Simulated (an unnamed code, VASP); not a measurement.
# One calculation of BN, two programs

Contents of INCAR:

```
SYSTEM = BN
PREC = Accurate ; ENCUT = 600
EDIFF = 1E-7 ; ISMEAR = 0
SIGMA = 0.02 ; LREAL = .FALSE.
LASPH = .TRUE. ; NELM = 60
ALGO = Normal ; ISIF = 3
LWAVE = .FALSE. ; LCHARG = .FALSE.
GGA = PE ; IBRION = 2
NSW = 100 ; EDIFFG = -0.005
```

Contents of KPOINTS:

```
Automatic mesh
0
G
  12 12 6
  0 0 0
```

Contents of POSCAR:

```
BN
1.0
    6.5544910000     -1.2559910000      0.0000000000
    6.5544910000      1.2559910000      0.0000000000
   -0.0398360000      0.0000000000      4.3983230000
B N
4 4
Direct
    0.0000830000      0.0000830000      0.9988240000
    0.2000110000      0.2000110000      0.4277020000
    0.8657530000      0.8657530000      0.3805750000
    0.5315310000      0.5315310000      0.4982820000
    0.9807680000      0.9807680000      0.3431060000
    0.5061550000      0.5061550000      0.8431640000
    0.6468950000      0.6468950000      0.4437980000
    0.3123020000      0.3123020000      0.3930490000
```

Input for the unnamed code:

```yaml
crystal:
  lattice:
    - [6.554491, -1.255991, 0.0]
    - [6.554491, 1.255991, 0.0]
    - [-0.039836, 0.0, 4.398323]
  atoms:
    - { symbol: B, position: [8.3e-05, 8.3e-05, 0.998824] }
    - { symbol: B, position: [0.200011, 0.200011, 0.427702] }
    - { symbol: B, position: [0.865753, 0.865753, 0.380575] }
    - { symbol: B, position: [0.531531, 0.531531, 0.498282] }
    - { symbol: "N", position: [0.980768, 0.980768, 0.343106] }
    - { symbol: "N", position: [0.506155, 0.506155, 0.843164] }
    - { symbol: "N", position: [0.646895, 0.646895, 0.443798] }
    - { symbol: "N", position: [0.312302, 0.312302, 0.393049] }
basis:
  ecutwfc: 420
kpoints:
  mp_grid: { grid: [12, 12, 6] }
hamiltonian:
  xc: pbe
scf:
  occupations: { method: gaussian, width: 0.02 }
output:
  forces: true
  stress: true
  eigenvalues: true
relax:
  adjacent_minimum: "off"
  f_tol: 0.005
  max_steps: 80
  cell: { stress_tol: 0.05 }
```

Alike in both runs: task relaxation of cell and atoms; functional PBE; k mesh 12 × 12 × 6; occupations gaussian, width 0.02 eV; no spin polarisation.

|  | VASP | unnamed code |
| --- | --- | --- |
| version | VASP 6.6.1 | unnamed code |
| potentials or method | VASP PAW PBE potentials, release 64 (B, N) | scalar-relativistic, plane waves, PAW |
| plane-wave cutoff (eV) | 600 | 420 |
| valence electrons in the cell | 32 | 32 |

The unnamed code gave:

```
gap on the k mesh at the Fermi level, each at its own relaxed structure (eV)  : 1.58
relaxed volume (Å³/atom)                                                      : 9.05
relaxed length of the cell vector where the two differ most in proportion (Å) : 4.399
```

Q: What did VASP give for the same quantities?

A: gap on the k mesh at the Fermi level, each at its own relaxed structure (eV): 1.57; relaxed volume (Å³/atom): 9.04; relaxed length of the cell vector where the two differ most in proportion (Å): 4.396.

Run times:

- unnamed code: 107 s of wall time on 2 threads of an Intel Xeon Platinum 8259CL (Skylake/Cascade Lake), started by `dft run input.yaml --threads 2 --pin off --max-ram 5120MiB --backend cpu --events-out ev --progress --plain --runs-dir out`.

Each run was timed once on a host shared with other jobs, which can slow it. The unnamed code's time covers its whole relaxation, of 5 steps. The unnamed code was a development build. These times show the scale of the cost.
